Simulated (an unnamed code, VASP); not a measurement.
# AlN in VASP and in the unnamed code

```xyz
16
Lattice="0.0000 4.3680 4.3680 4.3680 0.0000 4.3680 4.3680 4.3680 0.0000" Properties=species:S:1:pos:R:3 pbc="T T T"
Al    0.0000    0.0000    0.0000
Al    2.1840    2.1840    0.0000
Al    2.1840    0.0000    2.1840
Al    4.3680    2.1840    2.1840
Al    0.0000    2.1840    2.1840
Al    2.1840    4.3680    2.1840
Al    2.1840    2.1840    4.3680
Al    4.3680    4.3680    4.3680
N     3.2760    3.2760    3.2760
N     5.4600    5.4600    3.2760
N     5.4600    3.2760    5.4600
N     7.6440    5.4600    5.4600
N     3.2760    5.4600    5.4600
N     5.4600    7.6440    5.4600
N     5.4600    5.4600    7.6440
N     7.6440    7.6440    7.6440
```

Alike in both runs: task single point; functional PBE; k mesh 2 × 2 × 2; occupations fermi-dirac, width 0.02 eV; no spin polarisation.

```csv
,VASP,unnamed code
version,VASP 6.6.1,unnamed code
potentials or method,"VASP PAW PBE potentials, release 64 (Al, N), cutoff 600 eV","plane waves, PAW"
valence electrons in the cell,64,64
```

The unnamed code gave:

| Item | Value |
| --- | --- |
| gap on the k mesh at the Fermi level (eV) | 3.30 |

**Question.** What did VASP give for the same quantities?

**Answer.** gap on the k mesh at the Fermi level (eV): 3.29.

The functional is the same, so the differences come from potentials, cutoffs and numerics.

The k mesh is coarse, so the values compare programs but aren't converged.
